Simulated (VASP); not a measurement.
A run of VASP 6.6.1:

INCAR

```
PREC = Accurate ; ENCUT = 520
EDIFF = 1E-6 ; ISMEAR = 0
SIGMA = 0.1 ; LREAL = False
LASPH = True ; NELM = 100
ALGO = Normal ; ISIF = 2
LWAVE = False ; LCHARG = False
GGA = PE ; NBANDS = 62
```

The input KPOINTS:

```
Automatic mesh
0
Gamma
  6 6 1
```

File POSCAR:

```
HfSn3S8
1.0
    3.6897011000      0.0000000000      0.0000000000
   -1.8448506000      3.1953749000      0.0000000000
    0.0000000000      0.0000000000     27.2738744000
Hf Sn S
1 3 8
Direct
    0.0000000000      0.0000000000      0.5000000000
    0.0000000000      0.0000000000      0.0000000000
    0.0000000000      0.0000000000      0.2515910000
    0.0000000000      0.0000000000      0.7484090000
    0.3333333000      0.6666667000      0.0543560000
    0.3333333000      0.6666667000      0.3059480000
    0.3333333000      0.6666667000      0.5524010000
    0.3333333000      0.6666667000      0.8027650000
    0.6666667000      0.3333333000      0.1972350000
    0.6666667000      0.3333333000      0.4475990000
    0.6666667000      0.3333333000      0.6940520000
    0.6666667000      0.3333333000      0.9456440000
```

Potentials or basis: VASP PAW PBE potentials, release 64 (Hf_pv, Sn_d, S).

Run with:

```bash
$ cat potpaw_PBE.64/Hf_pv/POTCAR potpaw_PBE.64/Sn_d/POTCAR potpaw_PBE.64/S/POTCAR > POTCAR
$ mpirun -np 1 vasp_std > vasp.out
```

Hardware: 1 thread of Intel(R) Xeon(R) Processor (Emerald Rapids) (shared host).

Problem. Estimate the wall time of this run.

Solution. Run time: 3.8 min on 1 thread of Intel(R) Xeon(R) Processor (Emerald Rapids), with other jobs on the host, peak memory 0.48 GiB. Counts: scf iterations 17, k points 7.
